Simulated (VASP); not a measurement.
# Na2S in VASP: a series of runs

Runs on Na2S. Level: PBEsol. Tasks: single point.

Program: VASP 6.6.1. These are calculated values, not measurements. Logs are shortened: lines on timing, memory, paths and dates and some standing lists are left out, and cuts for length are marked.

### Step 1. The cell of the first run

Symmetry: Fm-3m, No. 225, cubic system. Conventional cell: a = 6.633 Å, b = 6.633 Å, c = 6.633 Å, α = 90.00°, β = 90.00°, γ = 90.00°. S (site symmetry m-3m) has 8 Na at 2.87 Å within 3.8 Å. Within 3.8 Å of Na (site symmetry -43m) lie 4 S at 2.87 Å and 6 Na at 3.32 Å.

### Step 2. Single point, PBEsol (24.32 Å³/atom)

File INCAR:

```
SYSTEM = Na2S
ALGO     = Normal         ! electronic algorithm
EDIFF    = 1E-6           ! SCF threshold, eV
ENCUT    = 500            ! plane-wave cutoff, eV
GGA      = PS             ! functional
GGA_COMPAT= .FALSE.      
ISIF     = 2              ! what is computed and relaxed
ISMEAR   = -1             ! smearing method
LASPH    = .TRUE.         ! aspherical terms in the spheres
LCHARG   = .FALSE.        ! write CHGCAR
LREAL    = .FALSE.        ! projectors in reciprocal space
LWAVE    = .FALSE.        ! write WAVECAR
NBANDS   = 17             ! bands
NELM     = 120            ! most SCF steps
PREC     = Accurate       ! precision mode
SIGMA    = 0.05           ! smearing width, eV
```

File KPOINTS:

```
k-points
0
G
  7 7 7
  0 0 0
```

File POSCAR:

```
Na2S
1.0
    0.0000000000      3.3165773084      3.3165773084
    3.3165773084      0.0000000000      3.3165773084
    3.3165773084      3.3165773084      0.0000000000
S Na
1 2
Direct
    0.0000000000      0.0000000000      0.0000000000
    0.7500000000      0.7500000000      0.7500000000
    0.2500000000      0.2500000000      0.2500000000
```

Potentials or basis: VASP PAW PBE potentials, release 64 (S, Na_pv).

The run is started by

```
$ cat potpaw_PBE.64/S/POTCAR potpaw_PBE.64/Na_pv/POTCAR > POTCAR
$ mpirun -np 1 vasp_std > vasp.out
```

OUTCAR:

```text
SYSTEM = Na2S
   EDIFF = 1E-6
   ENCUT = 500
   GGA = PS
   ISIF = 2
   ISMEAR = -1
   LASPH = .TRUE.
   LREAL = .FALSE.
   NELM = 120
   PREC = Accurate

 ion  position               nearest neighbor table
   1  0.000  0.000  0.000-
   2  0.750  0.750  0.750-
   3  0.250  0.250  0.250-

  LATTYP: Found a face centered cubic cell.
 ALAT       =     6.6331546168

  Lattice vectors:

 A1 = (   0.0000000000,   3.3165773084,   3.3165773084)
 A2 = (   3.3165773084,   0.0000000000,   3.3165773084)
 A3 = (   3.3165773084,   3.3165773084,   0.0000000000)

Analysis of symmetry for initial positions (statically):
=====================================================================
 Subroutine PRICEL returns:
 Original cell was already a primitive cell.

 Routine SETGRP: Setting up the symmetry group for a
 face centered cubic supercell.

 Subroutine GETGRP returns: Found 48 space group operations
 (whereof 48 operations were pure point group operations)
 out of a pool of 48 trial point group operations.

The static configuration has the point symmetry O_h .

Analysis of symmetry for dynamics (positions and initial velocities):
=====================================================================
 Subroutine PRICEL returns:
 Original cell was already a primitive cell.

 Routine SETGRP: Setting up the symmetry group for a
 face centered cubic supercell.

 Subroutine GETGRP returns: Found 48 space group operations
 (whereof 48 operations were pure point group operations)
 out of a pool of 48 trial point group operations.

The dynamic configuration has the point symmetry O_h .

 Subroutine INISYM returns: Found 48 space group operations
 (whereof 48 operations are pure point group operations),
 and found     1 'primitive' translations

----------------------------------------------------------------------------------------

                                     Primitive cell

  volume of cell :      72.9626

  direct lattice vectors                    reciprocal lattice vectors
     0.000000000  3.316577308  3.316577308    -0.150757831  0.150757831  0.150757831
     3.316577308  0.000000000  3.316577308     0.150757831 -0.150757831  0.150757831
     3.316577308  3.316577308  0.000000000     0.150757831  0.150757831 -0.150757831

  length of vectors
     4.690348610  4.690348610  4.690348610     0.261120222  0.261120222  0.261120222

  position of ions in fractional coordinates (direct lattice)
     0.000000000  0.000000000  0.000000000
     0.750000000  0.750000000  0.750000000
     0.250000000  0.250000000  0.250000000

  ion indices of the primitive-cell ions
   primitive index   ion index
                 1           1
                 2           2
                 3           3

----------------------------------------------------------------------------------------

 KPOINTS: k-points

Automatic generation of k-mesh.
 Grid dimensions read from file:
 generate k-points for:    7    7    7

 Generating k-lattice:

  Cartesian coordinates                     Fractional coordinates (reciprocal lattice)
    -0.021536833  0.021536833  0.021536833     0.142857143  0.000000000  0.000000000
     0.021536833 -0.021536833  0.021536833     0.000000000  0.142857143  0.000000000
     0.021536833  0.021536833 -0.021536833     0.000000000  0.000000000  0.142857143

  Length of vectors
     0.037302889  0.037302889  0.037302889

  Shift w.r.t. Gamma in fractional coordinates (k-lattice)
     0.000000000  0.000000000  0.000000000

 Subroutine IBZKPT returns following result:
 ===========================================

 Found     20 irreducible k-points:

 Following reciprocal coordinates:
            Coordinates               Weight
  0.000000  0.000000  0.000000      1.000000
  0.142857  0.000000  0.000000      8.000000
  0.285714  0.000000  0.000000      8.000000
  0.428571  0.000000  0.000000      8.000000
  0.142857  0.142857  0.000000      6.000000
  0.285714  0.142857  0.000000     24.000000
[... 12 lines left out ...]
 -0.428571  0.428571  0.142857     24.000000
 -0.285714  0.428571  0.142857     24.000000
   k-points           NKPTS =     20   k-points in BZ     NKDIM =     20   number of bands    NBANDS=     17
   number of dos      NEDOS =    301   number of ions     NIONS =      3
   total plane-waves  NPLWV =  46656
   dimension x,y,z NGX =    36 NGY =   36 NGZ =   36
   dimension x,y,z NGXF=    72 NGYF=   72 NGZF=   72
   ions per type =               1   2
   NGX,Y,Z   is equivalent  to a cutoff of  12.76, 12.76, 12.76 a.u.
   NGXF,Y,Z  is equivalent  to a cutoff of  25.52, 25.52, 25.52 a.u.
 SYSTEM =  Na2S
   PREC   = accura    normal or accurate (medium, high low for compatibility)
   ISTART =      0    job   : 0-new  1-cont  2-samecut
   ICHARG =      2    charge: 1-file 2-atom 10-const
   ISPIN  =      1    spin polarized calculation?
   LNONCOLLINEAR =      F non collinear calculations
   LSORBIT =      F    spin-orbit coupling
   LASPH  =      T    aspherical Exc in radial PAW
   ENCUT  =  500.0 eV  36.75 Ry    6.06 a.u.   8.55  8.55  8.55*2*pi/ulx,y,z
   NELM   =    120;   NELMIN=  2; NELMDL= -5     # of ELM steps
   EDIFF  = 0.1E-05   stopping-criterion for ELM
   LREAL  =      F    real-space projection
   EDIFFG = 0.1E-04   stopping-criterion for IOM
   NSW    =      0    number of steps for IOM
   IBRION =     -1    ionic relax: 0-MD 1-quasi-New 2-CG
   NFREE  =      0    steps in history (QN), initial steepest desc. (CG)
   ISIF   =      2    stress and relaxation
   ISYM   =      2    0-nonsym 1-usesym 2-fastsym
   POTIM  = 0.5000    time-step for ionic-motion
   TEBEG  =    0.0;   TEEND  =   0.0 temperature during run
   PSTRESS=    0.0 pullay stress
   NELECT =      20.0000    total number of electrons
   NUPDOWN=      -1.0000    fix difference up-down
   EMIN   =  10.00;   EMAX   =-10.00  energy-range for DOS
   EFERMI =   0.00;   METHOD = LEGACY
   ISMEAR =    -1;   SIGMA  =   0.05  broadening in eV -4-tet -1-fermi 0-gaus
   EFERMI_NEDOS =   21; number of points for ismear=-14 and -15
   IALGO  =     38    algorithm
   IMIX   =      4    mixing-type and parameters
     AMIX     =   0.40;   BMIX     =  1.00
     AMIX_MAG =   1.60;   BMIX_MAG =  1.00
  volume/ion in A,a.u.               =      24.32       164.13
  Fermi-wavevector in a.u.,A,eV,Ry     =   1.063452  2.009634 15.387249  1.130931
  Thomas-Fermi vector in A             =   2.198938
   LORBIT       =      0    0 simple, 1 ext, 2 COOP (PROOUT), +10 PAW based schemes
   GGA     = PS    functional components
   LHFCALC =     F    Hartree Fock is set to
   AEXX    =    0.0000 exact exchange contribution
   IVDW    =     0    specifies the selected vdW correction
   LEPSILON=     F    determine dielectric tensor
   LRPA    =     F    only Hartree local field effects (RPA)
 non-spin polarized calculation
  energy-cutoff  :      500.00
  volume of cell :       72.96
 maximum number of plane-waves:      1868
 NGX is ok and might be reduce to    36
   NGX = 17   NGY = 17   NGZ = 17

 number of electron      20.0000016 magnetization

 Free energy of the ion-electron system (eV)
  ---------------------------------------------------
  ext. energy  EPLUGINS =         0.00000000
  ---------------------------------------------------
  free energy    TOTEN  =       -10.35517119 eV

  energy without entropy =      -10.35517119  energy(sigma->0) =      -10.35517119

 E-fermi :   1.0801     XC(G=0):  -7.7946

 val. band max:       -0.0618792382   @ k =   0.0000   0.0000   0.0000
 cond. band min:       2.1770994893   @ k =   0.0000   0.0000   0.0000
 fundamental gap:      2.2389787275
 Fermi energy:         1.0801128448

 k-point     1 :       0.0000    0.0000    0.0000
  band No.  band energies     occupation
      1     -22.2147      2.00000
      2     -22.2147      2.00000
      3     -22.2147      2.00000
      4     -22.1667      2.00000
      5     -22.1667      2.00000
      6     -22.1667      2.00000
[... 9 lines left out ...]
     16       9.1378      0.00000
     17      10.8036      0.00000

 k-point     2 :       0.1429    0.0000    0.0000
  band No.  band energies     occupation
      1     -22.2132      2.00000
      2     -22.2125      2.00000
      3     -22.2125      2.00000
      4     -22.1702      2.00000
      5     -22.1692      2.00000
      6     -22.1692      2.00000
[... 9 lines left out ...]
     16       8.6884      0.00000
     17      10.2777      0.00000

 k-point     3 :       0.2857    0.0000    0.0000
  band No.  band energies     occupation
      1     -22.2085      2.00000
      2     -22.2062      2.00000
      3     -22.2062      2.00000
      4     -22.1793      2.00000
      5     -22.1762      2.00000
      6     -22.1762      2.00000
[... 9 lines left out ...]
     16       9.0927      0.00000
     17       9.9021      0.00000

 k-point     4 :       0.4286    0.0000    0.0000
  band No.  band energies     occupation
      1     -22.2012      2.00000
      2     -22.1968      2.00000
      3     -22.1968      2.00000
      4     -22.1901      2.00000
      5     -22.1860      2.00000
      6     -22.1860      2.00000
[... 9 lines left out ...]
     16      10.4211      0.00000
     17      10.4211      0.00000
[... 263 lines left out ...]
      1     -22.2247      2.00000
      2     -22.2185      2.00000
      3     -22.1985      2.00000
      4     -22.1866      2.00000
      5     -22.1688      2.00000
      6     -22.1624      2.00000
[... 9 lines left out ...]
     16      10.2963      0.00000
     17      11.7690      0.00000

 k-point    19 :      -0.4286    0.4286    0.1429
  band No.  band energies     occupation
      1     -22.2318      2.00000
      2     -22.2258      2.00000
      3     -22.2119      2.00000
      4     -22.1728      2.00000
      5     -22.1596      2.00000
      6     -22.1586      2.00000
[... 9 lines left out ...]
     16      10.7069      0.00000
     17      12.0239      0.00000

 k-point    20 :      -0.2857    0.4286    0.1429
  band No.  band energies     occupation
      1     -22.2323      2.00000
      2     -22.2254      2.00000
      3     -22.2001      2.00000
      4     -22.1850      2.00000
      5     -22.1612      2.00000
      6     -22.1571      2.00000
[... 9 lines left out ...]
     16      10.1452      0.00000
     17      12.1899      0.00000

------------------------ aborting loop because EDIFF is reached ----------------------------------------

  FORCE on cell =-STRESS in cart. coord.  units (eV):
  Direction    XX          YY          ZZ          XY          YZ          ZX
  --------------------------------------------------------------------------------------
  -------------------------------------------------------------------------------------
  Total       -0.6896653     -0.6896653     -0.6896653      0.0000000      0.0000000     -0.0000000
  in kB      -15.1442791    -15.1442791    -15.1442791      0.0000000      0.0000000     -0.0000000
  external PRESSURE =     -15.1442791 kB  Pullay stress =       0.0000000 kB

 VOLUME and BASIS-vectors are now :
 -----------------------------------------------------------------------------
  energy-cutoff  :      500.00
  volume of cell :       72.96
      direct lattice vectors                 reciprocal lattice vectors
     0.000000000  3.316577308  3.316577308    -0.150757831  0.150757831  0.150757831
     3.316577308  0.000000000  3.316577308     0.150757831 -0.150757831  0.150757831
     3.316577308  3.316577308  0.000000000     0.150757831  0.150757831 -0.150757831

 POSITION                                       TOTAL-FORCE (eV/Angst)
 -----------------------------------------------------------------------------------
      0.00000      0.00000      0.00000         0.000000     -0.000000     -0.000000
      4.97487      4.97487      4.97487         0.000000      0.000000      0.000000
      1.65829      1.65829      1.65829        -0.000000     -0.000000     -0.000000
 -----------------------------------------------------------------------------------
    total drift:                                0.000000      0.000000      0.000000

  FREE ENERGIE OF THE ION-ELECTRON SYSTEM (eV)
  ---------------------------------------------------
  free  energy   TOTEN  =       -10.3551711928 eV

  energy  without entropy=      -10.3551711928  energy(sigma->0) =      -10.35517119
```

Run time: 10 s. Hardware: 1 thread of Intel Xeon 6975P-C (Granite Rapids), shared host; peak memory 0.19 GiB.

What came out:

```
Free energy            : -10.3552 eV
Pressure               : -1.5 GPa
Band gap on the k mesh : 2.24 eV
```

Levels at points of the mesh, in eV from the valence-band top:
| k point | band 7 | band 8 | band 9 | band 10 | band 11 | band 12 | band 13 | band 14 |
| --- | --- | --- | --- | --- | --- | --- | --- | --- |
| (0.00, 0.00, 0.00) | -10.07 | 0.00 | 0.00 | 0.00 | 2.24 | 7.52 | 7.52 | 7.52 |

Caveat: the PAW data sets were made with another functional, which shifts forces and pressure a little.

[end of part 1 of 2]
